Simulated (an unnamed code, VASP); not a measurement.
Two plane-wave programs on C

File INCAR:

```
PREC = Accurate
ENCUT = 520
EDIFF = 1E-6
ISMEAR = 0
SIGMA = 0.15
LREAL = F
LASPH = T
NELM = 80
ALGO = Normal
ISIF = 2
LWAVE = F
LCHARG = F
GGA = PS
NBANDS = 16
```

Contents of KPOINTS:

```
regular mesh
0
Gamma
  18 18 6
```

Contents of POSCAR:

```
C
1.0
    1.1720581540     -1.9800490057      0.0000000000
    1.1720581540      1.9800490057      0.0000000000
    0.0000000000      0.0000000000      7.3778182888
C
4
Direct
    0.0833216498      0.9166783502      0.7498439858
    0.5833216498      0.4166783502      0.2501560142
    0.9166783502      0.0833216498      0.2501560142
    0.4166783502      0.5833216498      0.7498439858
```

Input for the unnamed code:

```yaml
crystal:
  lattice:
    - [1.172058154, -1.9800490057, 0.0]
    - [1.172058154, 1.9800490057, 0.0]
    - [0.0, 0.0, 7.3778182888]
  atoms:
    - { symbol: C, position: [0.0833216498, 0.9166783502, 0.7498439858] }
    - { symbol: C, position: [0.5833216498, 0.4166783502, 0.2501560142] }
    - { symbol: C, position: [0.9166783502, 0.0833216498, 0.2501560142] }
    - { symbol: C, position: [0.4166783502, 0.5833216498, 0.7498439858] }
basis:
  ecutwfc: 520.0
kpoints:
  mp_grid: { grid: [18, 18, 6] }
hamiltonian:
  xc: pbesol
  pseudopotentials: { kind: paw, paw: { folder: soft_1 } }
scf:
  occupations: { method: gaussian, width: 0.15 }
output:
  forces: true
  stress: true
  eigenvalues: true
```

Change from the starting cell: normal strain along x -0.0467, normal strain along y -0.0700.

Alike in both runs: task single point; functional PBEsol; k mesh 18 × 18 × 6; occupations gaussian, width 0.15 eV; no spin polarisation.

|  | VASP | unnamed code |
| --- | --- | --- |
| version | VASP 6.6.1 | unnamed code |
| potentials or method | VASP PAW PBE potentials, release 64 (C) | scalar-relativistic, plane waves, PAW |
| plane-wave cutoff (eV) | 520 | 520 |
| valence electrons in the cell | 16 | 16 |

The unnamed code gave:

```
gap on the k mesh at the Fermi level (eV)                     : none
pressure (GPa)                                                : 59.7
traceless stress, the component that is largest in VASP (GPa) : -59.76
rms of the force components (eV/Å)                            : 0.445
```

**Question.** What did VASP give for the same quantities?

**Answer.** gap on the k mesh at the Fermi level (eV): none; pressure (GPa): 60.4; traceless stress, the component that is largest in VASP (GPa): -60.64; rms of the force components (eV/Å): 0.449.

VASP's potentials were made for PBE, not for PBEsol, and the unnamed code warns of the same on its side. Atom by atom the forces differ by 0.004 eV/Å (rms over components). A gap of «none» marks a metal or a gap that the smearing closes. Both programs put the cell under a high pressure, so it lies far from rest at this level.

Noted on VASP's run: the cell as given lies far from equilibrium.

Run times:

|  | unnamed code | VASP |
| --- | --- | --- |
| wall time | 11 s | not given |
| run on | 2 threads | 1 core |
| processor | Arm Neoverse N1 | Intel Xeon Platinum 8488C (Sapphire Rapids) |
| launch command | `dft run input.yaml --threads 2 --pin off --max-ram 4096MiB --backend cpu --events-out ev --progress --plain --runs-dir out` | `mpirun -np 1 vasp_std > vasp.out` |

Each time is that of a single run on a host shared with other jobs, which can slow it. A run may also have computed things that aren't shown. The unnamed code was a development build.
